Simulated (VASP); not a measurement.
# ZnCd3Se2S2 (P6/mmm) in VASP: single point with PBE

Aim: the single point of ZnCd3Se2S2 with PBE.

Program: VASP 6.6.1. These are calculated values, not measurements. Logs are shortened: lines on timing, memory, paths and dates and some standing lists are left out, and cuts for length are marked.

### 1 The cell of the first run

The structure is hexagonal, space group P6/mmm (No. 191). Conventional cell: a = 4.873 Å, b = 4.873 Å, c = 11.337 Å, α = 90.00°, β = 90.00°, γ = 120.00°. Zn (site symmetry 6/mmm) has 2 Cd at 2.73 Å and 6 S at 2.81 Å within 3.6 Å. Cd (site symmetry 6mm) has 1 Zn at 2.73 Å and 1 Cd at 2.94 Å within 3.6 Å. Within 3.7 Å of Cd (site symmetry 6/mmm) lie 6 Se at 2.81 Å and 2 Cd at 2.94 Å. Se (site symmetry -6m2) has 3 Cd at 2.81 Å and 3 Se at 2.81 Å within 3.7 Å. S (site symmetry -6m2) has 3 Zn at 2.81 Å and 3 S at 2.81 Å within 3.7 Å.

The cell was generated, and may not be a known phase.

### 2 Single point, PBE

File INCAR:

```
PREC = Accurate ; ENCUT = 500
EDIFF = 1E-6 ; ISMEAR = 0
SIGMA = 0.15 ; LREAL = F
LASPH = T ; NELM = 120
ALGO = Normal ; ISIF = 2
LWAVE = F ; LCHARG = F
GGA = PE ; NBANDS = 46
GGA_COMPAT = F
```

File KPOINTS:

```
Automatic mesh
0
Gamma
  3 3 2
```

File POSCAR:

```
ZnCd3Se2S2
1.0
    4.8731053314      0.0000000028      0.0000000000
   -2.4365526681      4.2202330109      0.0000000000
    0.0000000000      0.0000000000     11.3371900792
Zn Cd Se S
1 3 2 2
Direct
    0.0000000000      0.0000000000      0.5000000000
    0.0000000000      0.0000000000      0.7404089901
    0.0000000000      0.0000000000      0.2595910099
    0.0000000000      0.0000000000      0.0000000000
    0.3333333333      0.6666666667      0.0000000000
    0.6666666667      0.3333333333      0.0000000000
    0.3333333333      0.6666666667      0.5000000000
    0.6666666667      0.3333333333      0.5000000000
```

Potentials or basis: VASP PAW PBE potentials, release 64 (Zn, Cd, Se, S).

The run is started by

```
$ cat potpaw_PBE.64/Zn/POTCAR potpaw_PBE.64/Cd/POTCAR potpaw_PBE.64/Se/POTCAR potpaw_PBE.64/S/POTCAR > POTCAR
$ mpirun -np 1 vasp_std > vasp.out
```

OUTCAR:

```text
PREC = Accurate
   ENCUT = 500
   EDIFF = 1E-6
   ISMEAR = 0
   LREAL = F
   LASPH = T
   NELM = 120
   ISIF = 2
   GGA = PE

 ion  position               nearest neighbor table
   1  0.000  0.000  0.500-   2 2.73   3 2.73   7 2.81   8 2.81   7 2.81   8 2.81   8 2.81   7 2.81

   2  0.000  0.000  0.740-   1 2.73   4 2.94
   3  0.000  0.000  0.260-   1 2.73   4 2.94
   4  0.000  0.000  0.000-   5 2.81   6 2.81   5 2.81   6 2.81   6 2.81   5 2.81   2 2.94   3 2.94

   5  0.333  0.667  0.000-   4 2.81   4 2.81   4 2.81
   6  0.667  0.333  0.000-   4 2.81   4 2.81   4 2.81
   7  0.333  0.667  0.500-   1 2.81   1 2.81   1 2.81
   8  0.667  0.333  0.500-   1 2.81   1 2.81   1 2.81

  LATTYP: Found a hexagonal cell.
 ALAT       =     4.8731053314
 C/A-ratio  =     2.3264816392

  Lattice vectors:

 A1 = (   4.8731053314,   0.0000000028,   0.0000000000)
 A2 = (  -2.4365526681,   4.2202330109,   0.0000000000)
 A3 = (   0.0000000000,   0.0000000000,  11.3371900792)

Analysis of symmetry for initial positions (statically):
=====================================================================
 Subroutine PRICEL returns:
 Original cell was already a primitive cell.

 Routine SETGRP: Setting up the symmetry group for a
 hexagonal supercell.

 Subroutine GETGRP returns: Found 24 space group operations
 (whereof 24 operations were pure point group operations)
 out of a pool of 24 trial point group operations.

The static configuration has the point symmetry D_6h.

Analysis of symmetry for dynamics (positions and initial velocities):
=====================================================================
 Subroutine PRICEL returns:
 Original cell was already a primitive cell.

 Routine SETGRP: Setting up the symmetry group for a
 hexagonal supercell.

 Subroutine GETGRP returns: Found 24 space group operations
 (whereof 24 operations were pure point group operations)
 out of a pool of 24 trial point group operations.

The dynamic configuration has the point symmetry D_6h.

 Subroutine INISYM returns: Found 24 space group operations
 (whereof 24 operations are pure point group operations),
 and found     1 'primitive' translations

----------------------------------------------------------------------------------------

                                     Primitive cell

  volume of cell :     233.1566

  direct lattice vectors                    reciprocal lattice vectors
     4.873105331  0.000000003  0.000000000     0.205207959  0.118476871  0.000000000
    -2.436552668  4.220233011  0.000000000    -0.000000000  0.236953741  0.000000000
     0.000000000  0.000000000 11.337190079     0.000000000  0.000000000  0.088205278

  length of vectors
     4.873105331  4.873105331 11.337190079     0.236953741  0.236953741  0.088205278

  position of ions in fractional coordinates (direct lattice)
     0.000000000  0.000000000  0.500000000
     0.000000000  0.000000000  0.740408990
     0.000000000  0.000000000  0.259591010
     0.000000000  0.000000000  0.000000000
     0.333333333  0.666666667  0.000000000
     0.666666667  0.333333333  0.000000000
     0.333333333  0.666666667  0.500000000
     0.666666667  0.333333333  0.500000000

  ion indices of the primitive-cell ions
   primitive index   ion index
                 1           1
                 2           2
                 3           3
                 4           4
                 5           5
                 6           6
                 7           7
                 8           8

----------------------------------------------------------------------------------------

 KPOINTS: Automatic mesh

Automatic generation of k-mesh.
 Grid dimensions read from file:
 generate k-points for:    3    3    2

 Generating k-lattice:

  Cartesian coordinates                     Fractional coordinates (reciprocal lattice)
     0.068402653  0.039492290  0.000000000     0.333333333  0.000000000  0.000000000
    -0.000000000  0.078984580  0.000000000     0.000000000  0.333333333  0.000000000
     0.000000000  0.000000000  0.044102639     0.000000000  0.000000000  0.500000000

  Length of vectors
     0.078984580  0.078984580  0.044102639

  Shift w.r.t. Gamma in fractional coordinates (k-lattice)
     0.000000000  0.000000000  0.000000000

 Subroutine IBZKPT returns following result:
 ===========================================

 Found      6 irreducible k-points:

 Following reciprocal coordinates:
            Coordinates               Weight
  0.000000  0.000000  0.000000      1.000000
  0.333333  0.000000  0.000000      6.000000
  0.333333  0.333333  0.000000      2.000000
  0.000000  0.000000  0.500000      1.000000
  0.333333  0.000000  0.500000      6.000000
  0.333333  0.333333  0.500000      2.000000
   k-points           NKPTS =      6   k-points in BZ     NKDIM =      6   number of bands    NBANDS=     46
   number of dos      NEDOS =    301   number of ions     NIONS =      8
   total plane-waves  NPLWV = 108864
   dimension x,y,z NGX =    36 NGY =   36 NGZ =   84
   dimension x,y,z NGXF=    72 NGYF=   72 NGZF=  168
   ions per type =               1   3   2   2
   NGX,Y,Z   is equivalent  to a cutoff of  12.28, 12.28, 12.32 a.u.
   NGXF,Y,Z  is equivalent  to a cutoff of  24.56, 24.56, 24.64 a.u.
 SYSTEM =  unknown system
   PREC   = accura    normal or accurate (medium, high low for compatibility)
   ISTART =      0    job   : 0-new  1-cont  2-samecut
   ICHARG =      2    charge: 1-file 2-atom 10-const
   ISPIN  =      1    spin polarized calculation?
   LNONCOLLINEAR =      F non collinear calculations
   LSORBIT =      F    spin-orbit coupling
   LASPH  =      T    aspherical Exc in radial PAW
   ENCUT  =  500.0 eV  36.75 Ry    6.06 a.u.   8.88  8.88 20.67*2*pi/ulx,y,z
   NELM   =    120;   NELMIN=  2; NELMDL= -5     # of ELM steps
   EDIFF  = 0.1E-05   stopping-criterion for ELM
   LREAL  =      F    real-space projection
   EDIFFG = 0.1E-04   stopping-criterion for IOM
   NSW    =      0    number of steps for IOM
   IBRION =     -1    ionic relax: 0-MD 1-quasi-New 2-CG
   NFREE  =      0    steps in history (QN), initial steepest desc. (CG)
   ISIF   =      2    stress and relaxation
   ISYM   =      2    0-nonsym 1-usesym 2-fastsym
   POTIM  = 0.5000    time-step for ionic-motion
   TEBEG  =    0.0;   TEEND  =   0.0 temperature during run
   PSTRESS=    0.0 pullay stress
   NELECT =      72.0000    total number of electrons
   NUPDOWN=      -1.0000    fix difference up-down
   EMIN   =  10.00;   EMAX   =-10.00  energy-range for DOS
   EFERMI =   0.00;   METHOD = LEGACY
   ISMEAR =     0;   SIGMA  =   0.15  broadening in eV -4-tet -1-fermi 0-gaus
   EFERMI_NEDOS =   21; number of points for ismear=-14 and -15
   IALGO  =     38    algorithm
   IMIX   =      4    mixing-type and parameters
     AMIX     =   0.40;   BMIX     =  1.00
     AMIX_MAG =   1.60;   BMIX_MAG =  1.00
  volume/ion in A,a.u.               =      29.14       196.68
  Fermi-wavevector in a.u.,A,eV,Ry     =   1.106547  2.091070 16.659596  1.224446
  Thomas-Fermi vector in A             =   2.243049
   LORBIT       =      0    0 simple, 1 ext, 2 COOP (PROOUT), +10 PAW based schemes
   GGA     = PE    functional components
   LHFCALC =     F    Hartree Fock is set to
   AEXX    =    0.0000 exact exchange contribution
   IVDW    =     0    specifies the selected vdW correction
   LEPSILON=     F    determine dielectric tensor
   LRPA    =     F    only Hartree local field effects (RPA)
 non-spin polarized calculation
 Gauss-broadening in eV      SIGMA  =   0.15
  energy-cutoff  :      500.00
  volume of cell :      233.16
 maximum number of plane-waves:      5952
 NGX is ok and might be reduce to    36

 number of electron      72.0000044 magnetization

 Free energy of the ion-electron system (eV)
  ---------------------------------------------------
  ext. energy  EPLUGINS =         0.00000000
  ---------------------------------------------------
  free energy    TOTEN  =       -15.73361206 eV

  energy without entropy =      -15.68972946  energy(sigma->0) =      -15.71167076

 E-fermi :   1.0065     XC(G=0):  -8.5345

 val. band max:        0.9908845101   @ k =   0.3333   0.0000   0.0000
 cond. band min:       1.1044244209   @ k =   0.0000   0.0000   0.5000
 fundamental gap:      0.1135399108
 Fermi energy:         1.0065043486

 k-point     1 :       0.0000    0.0000    0.0000
  band No.  band energies     occupation
      1     -13.5756      2.00000
      2     -12.3584      2.00000
      3      -9.8063      2.00000
      4      -9.2655      2.00000
      5      -8.1705      2.00000
      6      -8.1705      2.00000
[... 38 lines left out ...]
     45       6.6724      0.00000
     46       6.8515      0.00000

 k-point     2 :       0.3333    0.0000    0.0000
  band No.  band energies     occupation
      1     -12.9357      2.00000
      2     -11.8225      2.00000
      3     -11.1365      2.00000
      4     -10.1845      2.00000
      5      -8.0161      2.00000
      6      -7.9782      2.00000
[... 38 lines left out ...]
     45       5.8223      0.00000
     46       6.8899      0.00000

 k-point     3 :       0.3333    0.3333    0.0000
  band No.  band energies     occupation
      1     -12.0704      2.00000
      2     -12.0704      2.00000
      3     -11.0535      2.00000
      4     -11.0535      2.00000
      5      -8.1316      2.00000
      6      -7.7764      2.00000
[... 38 lines left out ...]
     45       4.9883      0.00000
     46       7.9457      0.00000

 k-point     4 :       0.0000    0.0000    0.5000
  band No.  band energies     occupation
      1     -13.5756      2.00000
      2     -12.3584      2.00000
      3      -9.8063      2.00000
      4      -9.2656      2.00000
      5      -8.1705      2.00000
      6      -8.1705      2.00000
[... 38 lines left out ...]
     45       6.4386      0.00000
     46       6.4386      0.00000

 k-point     5 :       0.3333    0.0000    0.5000
  band No.  band energies     occupation
      1     -12.9357      2.00000
      2     -11.8225      2.00000
      3     -11.1365      2.00000
      4     -10.1845      2.00000
      5      -8.0008      2.00000
      6      -7.9782      2.00000
[... 38 lines left out ...]
     45       5.9071      0.00000
     46       5.9909      0.00000

 k-point     6 :       0.3333    0.3333    0.5000
  band No.  band energies     occupation
      1     -12.0704      2.00000
      2     -12.0704      2.00000
      3     -11.0535      2.00000
      4     -11.0535      2.00000
      5      -8.1214      2.00000
      6      -7.7756      2.00000
[... 38 lines left out ...]
     45       5.2874      0.00000
     46       5.3073      0.00000

------------------------ aborting loop because EDIFF is reached ----------------------------------------

  FORCE on cell =-STRESS in cart. coord.  units (eV):
  Direction    XX          YY          ZZ          XY          YZ          ZX
  --------------------------------------------------------------------------------------
  -------------------------------------------------------------------------------------
  Total        0.4271793      0.4271793      0.2229981      0.0000000      0.0000000     -0.0000000
  in kB        2.9354396      2.9354396      1.5323718      0.0000000      0.0000000     -0.0000000
  external PRESSURE =       2.4677503 kB  Pullay stress =       0.0000000 kB

 VOLUME and BASIS-vectors are now :
 -----------------------------------------------------------------------------
  energy-cutoff  :      500.00
  volume of cell :      233.16
      direct lattice vectors                 reciprocal lattice vectors
     4.873105331  0.000000003  0.000000000     0.205207959  0.118476871  0.000000000
    -2.436552668  4.220233011  0.000000000    -0.000000000  0.236953741  0.000000000
     0.000000000  0.000000000 11.337190079     0.000000000  0.000000000  0.088205278

 POSITION                                       TOTAL-FORCE (eV/Angst)
 -----------------------------------------------------------------------------------
      0.00000      0.00000      5.66860        -0.000000     -0.000000      0.000000
      0.00000      0.00000      8.39416        -0.000000      0.000000     -0.068893
      0.00000      0.00000      2.94303        -0.000000      0.000000      0.068893
      0.00000      0.00000      0.00000        -0.000000     -0.000000      0.000000
     -0.00000      2.81349      0.00000         0.000000     -0.000000      0.000000
      2.43655      1.40674      0.00000         0.000000     -0.000000      0.000000
     -0.00000      2.81349      5.66860         0.000000     -0.000000      0.000000
      2.43655      1.40674      5.66860        -0.000000      0.000000      0.000000
 -----------------------------------------------------------------------------------
    total drift:                                0.000000     -0.000000      0.000000

  FREE ENERGIE OF THE ION-ELECTRON SYSTEM (eV)
  ---------------------------------------------------
  free  energy   TOTEN  =       -15.7336120601 eV

  energy  without entropy=      -15.6897294623  energy(sigma->0) =      -15.71167076
```

It took 67 s on 1 thread of Intel Xeon (Emerald Rapids), shared host; peak memory 0.34 GiB.

Results:

```yaml
Free_energy: -15.7336 eV
Pressure: 0.2 GPa
Largest_force: 0.069 eV/Å
Band_gap_on_the_k_mesh: zero (bands 36 and 37 overlap by 0.29 eV)
```

Forces on the atoms (eV/Å):
```
Zn   0.000  0.000  0.000
Cd   0.000  0.000 -0.069
Cd   0.000  0.000  0.069
Cd   0.000  0.000  0.000
Se   0.000  0.000  0.000
Se   0.000  0.000  0.000
S    0.000  0.000  0.000
S    0.000  0.000  0.000
```

Stress tensor (GPa, compression positive):
```
0.29 0.00 0.00
0.00 0.29 0.00
0.00 0.00 0.15
```

Caveat: the k points lie up to 0.50 Å⁻¹ apart; semilocal functionals underestimate gaps, and a narrow one can read as zero.

The gap in the log of VASP goes by the Fermi energy; the results here count the filled bands.